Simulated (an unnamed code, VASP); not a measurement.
SnO2 in VASP and in the unnamed code

```xyz
6
Lattice="4.7213 -0.2361 0.0000 -0.2362 4.7242 0.0000 0.0000 0.0000 3.1900" Properties=species:S:1:pos:R:3 pbc="T T T"
Sn    2.2425    2.2441    1.5950
Sn    0.0000    0.0000    0.0000
O     1.3702    1.3762    0.0000
O     3.7576    0.7236    1.5950
O     0.7274    3.7645    1.5950
O     3.1148    3.1120    0.0000
```

Change from the starting cell: strain -0.1000 x Voigt [0, 0, 0, 0, 0, 1], atoms carried along.

Alike in both runs: task single point; functional LDA; k mesh 6 × 6 × 8; occupations gaussian, width 0.05 eV; no spin polarisation.

|  | VASP | unnamed code |
| --- | --- | --- |
| version | VASP 6.6.1 | unnamed code |
| potentials or method | VASP PAW LDA potentials, release 64 (Sn_d, O) | scalar-relativistic, plane waves, PAW |
| plane-wave cutoff (eV) | 520 | 420 |
| valence electrons in the cell | 52 | 52 |

```csv
,VASP,unnamed code,unnamed code less VASP
gap on the k mesh at the Fermi level (eV),1.19,1.15,-0.036
least direct gap on the mesh (eV),1.19,1.15,-0.036
pressure (GPa),3.8,2.7,-1.06
"traceless stress, the component that is largest in VASP (GPa)",21.32,21.16,-0.165
rms of the force components (eV/Å),0.208,0.210,+0.0015
```

LDA's correlation is that of Perdew and Zunger in VASP and of Perdew and Wang (1992) in the unnamed code. Atom by atom the forces differ by 0.012 eV/Å (rms over components).

How long it took:

|  | VASP | unnamed code |
| --- | --- | --- |
| wall time | not given | 22 s |
| run on | 1 core | 1 thread |
| processor | Intel Xeon Platinum 8488C (Sapphire Rapids) | Intel Xeon at 2.5 GHz (Skylake/Cascade Lake) |
| launch command | `mpirun -np 1 vasp_std > vasp.out` | `dft run input.yaml --threads 1 --pin off --max-ram 2560MiB --backend cpu --events-out ev --progress --plain --runs-dir out` |

Each time is that of a single run on a shared host, so it is rough. A time includes anything else that the run computed. The unnamed code was a development build.
